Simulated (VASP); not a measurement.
# YbH3: single point with PBEsol

The system is YbH3.

```
Yb H
1.0
     0.00000    2.49029    2.49029
     2.49029    0.00000    2.49029
     2.49029    2.49029    0.00000
Yb H
1 3
Direct
  0.00000 0.00000 0.00000
  0.75000 0.75000 0.75000
  0.25000 0.25000 0.25000
  0.50000 0.50000 0.50000
```

```yaml
Program: VASP 6.6.1
Task: single point
Functional: PBEsol
Potentials_or_basis: VASP PAW PBE potentials, release 64 (Yb, H)
Cutoff: 600 eV
k_mesh: 8 × 8 × 8
Occupations: methfessel-paxton, width 0.15 eV
Spin: no spin polarisation
Dipole_correction: no
Further_INCAR_settings: ALGO = Normal; EDIFF = 1e-06; NBANDS = 22
```

```yaml
Pressure: 1.3 GPa
Band_gap_on_the_k_mesh: zero (an odd number of electrons rules out a gap without spin polarisation)
```

Levels at points of the mesh, in eV from the Fermi level:
| k point | band 10 | band 11 | band 12 | band 13 | band 14 | band 15 | band 16 | band 17 |
| --- | --- | --- | --- | --- | --- | --- | --- | --- |
| (0.00, 0.00, 0.00) | -0.27 | -0.27 | -0.27 | 1.64 | 2.99 | 2.99 | 2.99 | 3.15 |
| (0.50, 0.00, 0.00) | -0.32 | -0.32 | -0.30 | -0.26 | 1.61 | 2.70 | 2.70 | 7.85 |
| (0.50, 0.50, 0.00) | -0.39 | -0.34 | -0.34 | -0.33 | -0.18 | 7.50 | 7.50 | 8.09 |

Run time: 32 s on 1 thread of AMD EPYC 9R45 96-Core Processor (Zen 5), on a shared host, peak memory 0.15 GiB.

Caveat: the PAW data sets were made with another functional, which shifts forces and pressure a little; spin-orbit coupling is left out, which moves the levels of the heavy elements; an odd number of electrons without spin polarisation forces a metal; a magnetic or distorted state may lie lower. Spin polarisation is off, so any magnetic state and its effect on volume and gap are missing.
